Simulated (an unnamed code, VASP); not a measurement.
## Two plane-wave programs on Al2O3

The input INCAR:

```
PREC = Accurate
ENCUT = 600
EDIFF = 1E-6
ISMEAR = 0
SIGMA = 0.1
LREAL = False
LASPH = True
NELM = 120
ALGO = Normal
ISIF = 2
LWAVE = False
LCHARG = False
GGA = PE
NBANDS = 20
GGA_COMPAT = False
```

KPOINTS

```
Automatic mesh
0
Gamma
  3 3 3
```

Contents of POSCAR:

```
Al2O3
1.0
    1.5008432480      0.8665122532      5.7667137800
   -1.5008432480      0.8665122532      5.7667137800
    0.0000000000     -1.7330245065      5.7667137800
Al O
2 3
Direct
    0.8070612800      0.8070612800      0.8070612800
    0.3067396100      0.3067396100      0.3067396100
    0.9718274100      0.9718274100      0.9718274100
    0.4178758700      0.4178758700      0.4178758700
    0.1934948100      0.1934948100      0.1934948100
```

Input for the unnamed code:

```yaml
crystal:
  lattice:
    - [1.500843248, 0.8665122532, 5.76671378]
    - [-1.500843248, 0.8665122532, 5.76671378]
    - [0.0, -1.7330245065, 5.76671378]
  atoms:
    - { symbol: Al, position: [0.80706128, 0.80706128, 0.80706128] }
    - { symbol: Al, position: [0.30673961, 0.30673961, 0.30673961] }
    - { symbol: O, position: [0.97182741, 0.97182741, 0.97182741] }
    - { symbol: O, position: [0.41787587, 0.41787587, 0.41787587] }
    - { symbol: O, position: [0.19349481, 0.19349481, 0.19349481] }
basis:
  ecutwfc: 420
  ecutrho_ratio: 4
kpoints:
  mp_grid: { grid: [3, 3, 3] }
hamiltonian:
  xc: pbe
scf:
  occupations: { method: gaussian, width: 0.1 }
output:
  forces: true
  stress: true
  eigenvalues: true
```

Alike in both runs: task single point; functional PBE; k mesh 3 × 3 × 3; occupations gaussian, width 0.1 eV; no spin polarisation.

|  | VASP | unnamed code |
| --- | --- | --- |
| version | VASP 6.6.1 | unnamed code |
| potentials or method | VASP PAW PBE potentials, release 64 (Al, O), cutoff 600 eV | scalar-relativistic, plane waves, PAW |
| valence electrons in the cell | 24 | 24 |

|  | VASP | unnamed code | unnamed code less VASP |
| --- | --- | --- | --- |
| gap on the k mesh at the Fermi level (eV) | 4.29 | 4.29 | -0.001 |
| least direct gap on the mesh (eV) | 4.29 | 4.29 | -0.001 |
| pressure (GPa) | 7.4 | 7.7 | +0.31 |
| traceless stress, the component that is largest in VASP (GPa) | -1.96 | -1.83 | +0.132 |
| rms of the force components (eV/Å) | 0.012 | 0.013 | +0.0006 |

Atom by atom the forces differ by 0.001 eV/Å (rms over components).

The k mesh is coarse, so the values compare programs but aren't converged.

How long it took:

|  | unnamed code | VASP |
| --- | --- | --- |
| wall time | 2.3 s | not given |
| run on | 1 thread | 1 core |
| processor | not recorded | Intel Xeon Platinum 8375C (Ice Lake) |
| launch command | `dft run input.yaml --threads 1 --pin off --max-ram 1331MiB --backend cpu --events-out ev --progress --plain --runs-dir out` | `mpirun -np 1 vasp_std > vasp.out` |

Each time is that of a single run on a shared host, so it is rough. A time includes anything else that the run computed. The unnamed code was a development build. These times show the scale of the cost.
